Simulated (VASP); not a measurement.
A run of VASP 6.6.1 is set up as follows.

INCAR

```
SYSTEM = W2AuN3
PREC = Accurate ; ENCUT = 700
EDIFF = 1E-6 ; ISMEAR = 0
SIGMA = 0.1 ; LREAL = .FALSE.
LASPH = .TRUE. ; NELM = 120
ALGO = Normal ; ISIF = 2
LWAVE = .FALSE. ; LCHARG = .FALSE.
GGA = PE ; NBANDS = 40
GGA_COMPAT = .FALSE.
```

File KPOINTS:

```
Automatic mesh
0
G
  6 6 2
  0 0 0
```

File POSCAR:

```
W2AuN3
1.0
    2.9825218680      0.0000000000      0.0000000000
   -1.4912609340      2.5829397051      0.0000000000
    0.0000000000      0.0000000000     10.1767631744
W Au N
2 1 3
Direct
    0.3333333333      0.6666666667      0.7465265790
    0.6666666667      0.3333333333      0.2861785316
    0.3333333333      0.6666666667      0.0706403075
    0.6666666667      0.3333333333      0.8704127603
    0.6666666667      0.3333333333      0.6428789164
    0.3333333333      0.6666666667      0.3833619251
```

Potentials or basis: VASP PAW PBE potentials, release 64 (W_sv, Au_sv_GW, N).

Run with:

```bash
$ cat potpaw_PBE.64/W_sv/POTCAR potpaw_PBE.64/Au_sv_GW/POTCAR potpaw_PBE.64/N/POTCAR > POTCAR
$ mpirun -np 1 vasp_std > vasp.out
```

**Question.** Predict the band gap on the k mesh.

**Answer.** Zero (bands 31 and 32 overlap by 0.65 eV).

**Question.** What does it give for the pressure?

**Answer.** 1.6 GPa.

Forces on the atoms (eV/Å):
```
W    0.000  0.000 -0.277
W    0.000  0.000 -0.001
Au   0.000  0.000 -0.089
N    0.000  0.000  0.316
N    0.000  0.000  0.150
N    0.000  0.000 -0.099
```

Caveat: the k points lie up to 0.41 Å⁻¹ apart, too coarse for converged energies and pressures of a metal; spin-orbit coupling is left out, which moves the levels of the heavy elements.

Run time: the PBE single point behind this (6 atoms in its input) needed 86 s of wall time on one MPI rank of AMD EPYC 7R13 (Zen 3). The host was shared with other jobs.
